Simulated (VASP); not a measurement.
**Al2P3: single point with PBE**

Al2P3:

```
Al P
1.0
    -1.77643    3.07687    0.00000
    -3.55286    0.00000    0.00000
    -1.77643    1.02562    7.49883
Al P
2 3
Direct
  0.60323 0.60323 0.19032
  0.39677 0.39677 0.80968
  0.00000 0.00000 0.00000
  0.80362 0.80362 0.58915
  0.19638 0.19638 0.41085
```

| Quantity | Value |
| --- | --- |
| Program | VASP 6.6.1 |
| Task | single point |
| Functional | PBE |
| Potentials or basis | VASP PAW PBE potentials, release 64 (Al, P) |
| Cutoff | 520 eV |
| k mesh | 8 × 8 × 8 |
| Occupations | gaussian, width 0.1 eV |
| Spin | no spin polarisation |
| Dipole correction | no |
| Further INCAR settings | ALGO = Normal; EDIFF = 1e-06; NBANDS = 18 |

```
Pressure               : 0.1 GPa
Largest force          : 0.142 eV/Å
Band gap on the k mesh : zero (an odd number of electrons rules out a gap without spin polarisation)
```

Forces on the atoms (eV/Å):
```
Al   0.000  0.000  0.031
Al   0.000  0.000 -0.031
P    0.000  0.000  0.000
P    0.000  0.000 -0.142
P    0.000  0.000  0.142
```

Stress tensor (GPa, compression positive):
```
 0.57  0.00  0.00
 0.00  0.57  0.00
 0.00  0.00 -0.97
```

Levels at points of the mesh, in eV from the Fermi level:
```tsv
k point	band 7	band 8	band 9	band 10	band 11	band 12	band 13	band 14
(0.00, 0.00, 0.00)	-1.88	-0.70	-0.70	0.68	0.68	0.89	3.35	3.35
(0.50, 0.00, 0.00)	-3.75	-2.84	-2.55	-1.49	-1.27	0.11	1.23	2.92
(0.50, 0.50, 0.00)	-3.87	-3.79	-2.93	-2.18	0.17	0.34	0.77	1.48
(0.00, 0.00, 0.50)	-1.10	-0.63	-0.63	0.10	0.60	0.60	3.01	4.08
```

Wall time 3.6 min on 1 thread of AMD EPYC 7R13 (shared host), peak memory 0.21 GiB.

Caveat: an odd number of electrons without spin polarisation forces a metal; a magnetic or distorted state may lie lower.
